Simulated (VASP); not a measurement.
# InSb in VASP: further runs, part 2 of 2

VASP 6.6.1.

### 5 Single point, PBE+D3(BJ)

This run uses another cell than the first one.

Contents of INCAR:

```
SYSTEM = InSb
  PREC = Accurate
  ENCUT = 400
  EDIFF = 1E-6
  ISMEAR = 0
  SIGMA = 0.02
  LREAL = .FALSE.
  LASPH = .TRUE.
  NELM = 120
  ALGO = Normal
  ISIF = 2
  LWAVE = .FALSE.
  LCHARG = .TRUE.
  LDIPOL = .TRUE.
  IDIPOL = 3
  DIPOL = 0.5 0.5 0.500
  GGA = PE
  IVDW = 12
  LELF = .TRUE.
  LVHAR = .TRUE.
  LVACPOTAV = .TRUE.
  NBANDS = 16
  GGA_COMPAT = .FALSE.
  NELMDL = -8
```

Contents of KPOINTS:

```
regular mesh
0
G
  9 9 1
  0 0 0
```

Contents of POSCAR:

```
InSb
1.0
    4.7280000000      0.0000000000      0.0000000000
   -2.3640000000      4.0945681091      0.0000000000
    0.0000000000      0.0000000000     28.0000000000
In Sb
1 1
Direct
    0.3333333333      0.6666666667      0.5029642857
    0.6666666667      0.3333333333      0.4970357143
```

Potentials or basis: VASP PAW PBE potentials, release 64 (In_d, Sb).

The run is started by

```sh
cat potpaw_PBE.64/In_d/POTCAR potpaw_PBE.64/Sb/POTCAR > POTCAR
mpirun -np 1 vasp_std > vasp.out
```

OUTCAR:

```text
SYSTEM = InSb
   PREC = Accurate
   ENCUT = 400
   EDIFF = 1E-6
   ISMEAR = 0
   LREAL = .FALSE.
   LASPH = .TRUE.
   NELM = 120
   ISIF = 2
   GGA = PE
   IVDW = 12
   NELMDL = -8
 IVDW          = 12

 ion  position               nearest neighbor table
   1  0.333  0.667  0.503-   2 2.73   2 2.73   2 2.73
   2  0.667  0.333  0.497-   1 2.73   1 2.73   1 2.73

  LATTYP: Found a hexagonal cell.
 ALAT       =     4.7280000000
 C/A-ratio  =     5.9221658206

  Lattice vectors:

 A1 = (   4.7280000000,   0.0000000000,   0.0000000000)
 A2 = (  -2.3640000000,   4.0945681091,   0.0000000000)
 A3 = (   0.0000000000,   0.0000000000,  28.0000000000)

Analysis of symmetry for initial positions (statically):
=====================================================================
 Subroutine PRICEL returns:
 Original cell was already a primitive cell.

 Routine SETGRP: Setting up the symmetry group for a
 hexagonal supercell.

 Subroutine GETGRP returns: Found  6 space group operations
 (whereof  6 operations were pure point group operations)
 out of a pool of 24 trial point group operations.

The static configuration has the point symmetry C_3v.

Analysis of symmetry for dynamics (positions and initial velocities):
=====================================================================
 Subroutine PRICEL returns:
 Original cell was already a primitive cell.

 Routine SETGRP: Setting up the symmetry group for a
 hexagonal supercell.

 Subroutine GETGRP returns: Found  6 space group operations
 (whereof  6 operations were pure point group operations)
 out of a pool of 24 trial point group operations.

The dynamic configuration has the point symmetry C_3v.

 Subroutine INISYM returns: Found  6 space group operations
 (whereof  6 operations are pure point group operations),
 and found     1 'primitive' translations

----------------------------------------------------------------------------------------

                                     Primitive cell

  volume of cell :     542.0553

  direct lattice vectors                    reciprocal lattice vectors
     4.728000000  0.000000000  0.000000000     0.211505922  0.122113001  0.000000000
    -2.364000000  4.094568109  0.000000000     0.000000000  0.244226002  0.000000000
     0.000000000  0.000000000 28.000000000     0.000000000  0.000000000  0.035714286

  length of vectors
     4.728000000  4.728000000 28.000000000     0.244226002  0.244226002  0.035714286

  position of ions in fractional coordinates (direct lattice)
     0.333333333  0.666666667  0.502964286
     0.666666667  0.333333333  0.497035714

  ion indices of the primitive-cell ions
   primitive index   ion index
                 1           1
                 2           2

----------------------------------------------------------------------------------------

 KPOINTS: regular mesh

Automatic generation of k-mesh.
 Grid dimensions read from file:
 generate k-points for:    9    9    1

 Generating k-lattice:

  Cartesian coordinates                     Fractional coordinates (reciprocal lattice)
     0.023500658  0.013568111  0.000000000     0.111111111 -0.000000000  0.000000000
[... 25 lines left out ...]
  0.222222  0.222222  0.000000      6.000000
  0.333333  0.222222  0.000000     12.000000
  0.333333  0.333333  0.000000      2.000000
   k-points           NKPTS =     12   k-points in BZ     NKDIM =     12   number of bands    NBANDS=     16
   number of dos      NEDOS =    301   number of ions     NIONS =      2
   total plane-waves  NPLWV = 196608
   dimension x,y,z NGX =    32 NGY =   32 NGZ =  192
   dimension x,y,z NGXF=    64 NGYF=   64 NGZF=  384
   ions per type =               1   1
   NGX,Y,Z   is equivalent  to a cutoff of  11.25, 11.25, 11.40 a.u.
   NGXF,Y,Z  is equivalent  to a cutoff of  22.50, 22.50, 22.80 a.u.
 SYSTEM =  InSb
   PREC   = accura    normal or accurate (medium, high low for compatibility)
   ISTART =      0    job   : 0-new  1-cont  2-samecut
   ICHARG =      2    charge: 1-file 2-atom 10-const
   ISPIN  =      1    spin polarized calculation?
   LNONCOLLINEAR =      F non collinear calculations
   LSORBIT =      F    spin-orbit coupling
   LASPH  =      T    aspherical Exc in radial PAW
   ENCUT  =  400.0 eV  29.40 Ry    5.42 a.u.   7.71  7.71 45.66*2*pi/ulx,y,z
   NELM   =    120;   NELMIN=  2; NELMDL= -8     # of ELM steps
   EDIFF  = 0.1E-05   stopping-criterion for ELM
   LREAL  =      F    real-space projection
   EDIFFG = 0.1E-04   stopping-criterion for IOM
   NSW    =      0    number of steps for IOM
   IBRION =     -1    ionic relax: 0-MD 1-quasi-New 2-CG
   NFREE  =      0    steps in history (QN), initial steepest desc. (CG)
   ISIF   =      2    stress and relaxation
   ISYM   =      2    0-nonsym 1-usesym 2-fastsym
   POTIM  = 0.5000    time-step for ionic-motion
   TEBEG  =    0.0;   TEEND  =   0.0 temperature during run
   PSTRESS=    0.0 pullay stress
   NELECT =      18.0000    total number of electrons
   NUPDOWN=      -1.0000    fix difference up-down
   EMIN   =  10.00;   EMAX   =-10.00  energy-range for DOS
   EFERMI =   0.00;   METHOD = LEGACY
   ISMEAR =     0;   SIGMA  =   0.02  broadening in eV -4-tet -1-fermi 0-gaus
   EFERMI_NEDOS =   21; number of points for ismear=-14 and -15
   IALGO  =     38    algorithm
   IMIX   =      4    mixing-type and parameters
     AMIX     =   0.40;   BMIX     =  1.00
     AMIX_MAG =   1.60;   BMIX_MAG =  1.00
  volume/ion in A,a.u.               =     271.03      1828.98
  Fermi-wavevector in a.u.,A,eV,Ry     =   0.526200  0.994374  3.767274  0.276887
  Thomas-Fermi vector in A             =   1.546783
   LORBIT       =      0    0 simple, 1 ext, 2 COOP (PROOUT), +10 PAW based schemes
   GGA     = PE    functional components
   LHFCALC =     F    Hartree Fock is set to
   AEXX    =    0.0000 exact exchange contribution
   IVDW    =    12    specifies the selected vdW correction
   LEPSILON=     F    determine dielectric tensor
   LRPA    =     F    only Hartree local field effects (RPA)
 non-spin polarized calculation
 Gauss-broadening in eV      SIGMA  =   0.02
  energy-cutoff  :      400.00
  volume of cell :      542.06
 maximum number of plane-waves:      9913
 NGX is ok and might be reduce to    32
   NGX = 15   NGY = 15   NGZ = 91

 dipolmoment           0.000000      0.000000      0.000000 electrons x Angstroem

 number of electron      18.0000000 magnetization

 dipolmoment           0.000000      0.000000     -0.017496 electrons x Angstroem

 Free energy of the ion-electron system (eV)
  ---------------------------------------------------
  ext. energy  EPLUGINS =         0.00000000
  ---------------------------------------------------
  free energy    TOTEN  =        -6.03358485 eV

  energy without entropy =       -6.03330623  energy(sigma->0) =       -6.03344554

 E-fermi :  -3.6003     XC(G=0):  -1.5433

 val. band max:       -3.7612050280   @ k =   0.3333   0.2222   0.0000
 cond. band min:      -3.6002653920   @ k =   0.3333   0.3333   0.0000
 fundamental gap:      0.1609396360
 Fermi energy:        -3.6002653920

 k-point     1 :       0.0000    0.0000    0.0000
  band No.  band energies     occupation
      1     -18.3615      2.00000
      2     -18.3096      2.00000
      3     -18.3096      2.00000
      4     -18.2408      2.00000
      5     -18.2408      2.00000
      6     -13.3056      2.00000
[... 205 lines left out ...]
      3     -18.2691      2.00000
      4     -18.2494      2.00000
      5     -18.2429      2.00000
      6     -12.0559      2.00000
[... 8 lines left out ...]
     15       2.7167      0.00000
     16       3.1431      0.00000

------------------------ aborting loop because EDIFF is reached ----------------------------------------

 vacuum level on the upper side and lower side of the slab       (xc-potential included)        -0.186        -0.080

 Edisp (eV)   -0.27264

 E8    (eV) :    -0.1394

  FORCE on cell =-STRESS in cart. coord.  units (eV):
  Direction    XX          YY          ZZ          XY          YZ          ZX
  --------------------------------------------------------------------------------------
  -------------------------------------------------------------------------------------
  Total       0.25741     0.25741     0.01903    -0.00000     0.00000     0.00000
  in kB       0.76082     0.76082     0.05626    -0.00000     0.00000     0.00000
  external pressure =        0.53 kB  Pullay stress =        0.00 kB

 VOLUME and BASIS-vectors are now :
 -----------------------------------------------------------------------------
  energy-cutoff  :      400.00
  volume of cell :      542.06
      direct lattice vectors                 reciprocal lattice vectors
     4.728000000  0.000000000  0.000000000     0.211505922  0.122113001  0.000000000
    -2.364000000  4.094568109  0.000000000     0.000000000  0.244226002  0.000000000
     0.000000000  0.000000000 28.000000000     0.000000000  0.000000000  0.035714286

 POSITION                                       TOTAL-FORCE (eV/Angst)
 -----------------------------------------------------------------------------------
     -0.00000      2.72971     14.08300         0.000000     -0.000000      0.233219
      2.36400      1.36486     13.91700        -0.000000      0.000000     -0.233219
 -----------------------------------------------------------------------------------
    total drift:                                0.000001      0.000000      0.001493

  FREE ENERGIE OF THE ION-ELECTRON SYSTEM (eV)
  ---------------------------------------------------
  free  energy   TOTEN  =        -6.3062245248 eV

  energy  without entropy=       -6.3059459126  energy(sigma->0) =       -6.30608522

 vacuum level on the upper side and lower side of the slab         1.148         1.312
```

Wall time 2.5 min (1 thread of Intel Xeon 8481C, shared host); peak memory 0.49 GiB.

Results:

```yaml
Free_energy: -6.3062 eV
Largest_force: 0.233 eV/Å
Band_gap_on_the_k_mesh: zero (bands 9 and 10 overlap by 0.72 eV)
Dispersion_energy_per_atom: -0.136 eV
Work_function_of_the_upper_face: 4.75 eV
Work_function_of_the_lower_face: 4.91 eV
```

Forces in eV/Å, atoms in the order of the input:
```
In   0.000  0.000  0.233
Sb   0.000  0.000 -0.233
```

Levels at points of the mesh, in eV from the Fermi level:
```csv
k point,band 5,band 6,band 7,band 8,band 9,band 10,band 11,band 12,band 13,band 14
"(0.00, 0.00, 0.00)",-14.64,-9.71,-1.65,-0.73,-0.73,-0.72,3.62,3.62,3.69,4.48
```

Caveat: spin-orbit coupling is left out, which moves the levels of the heavy elements.

### 6 The runs side by side

```csv
cell,gap on the mesh (eV),largest force (eV/Å)
"a = 4.803, b = 4.803, c = 28.000 Å, angles 90.0, 90.0, 120.0°, 2 atoms, atomic positions A",0.16,0.07
"a = 4.654, b = 4.654, c = 28.000 Å, angles 90.0, 90.0, 120.0°, 2 atoms, atomic positions B",0.77,0.14
"a = 4.579, b = 4.579, c = 28.000 Å, angles 90.0, 90.0, 120.0°, 2 atoms, atomic positions C",none,0.29
"a = 4.728, b = 4.728, c = 28.000 Å, angles 90.0, 90.0, 120.0°, 2 atoms, atomic positions C",none,0.23
```

Alike in all rows: task single point; level PBE+D3(BJ); potentials or basis VASP PAW PBE potentials, release 64 (In_d, Sb); no spin polarisation; k mesh 9 × 9 × 1; cutoff (eV) 400; smearing gaussian 0.02 eV.

Caveats: spin-orbit coupling is left out, which moves the levels of the heavy elements; semilocal functionals underestimate gaps, and a narrow one can read as zero (at least some runs).

Absolute energies hang on the potentials; compare differences alone.

The gap in the log of VASP goes by the Fermi energy; the results here count the filled bands.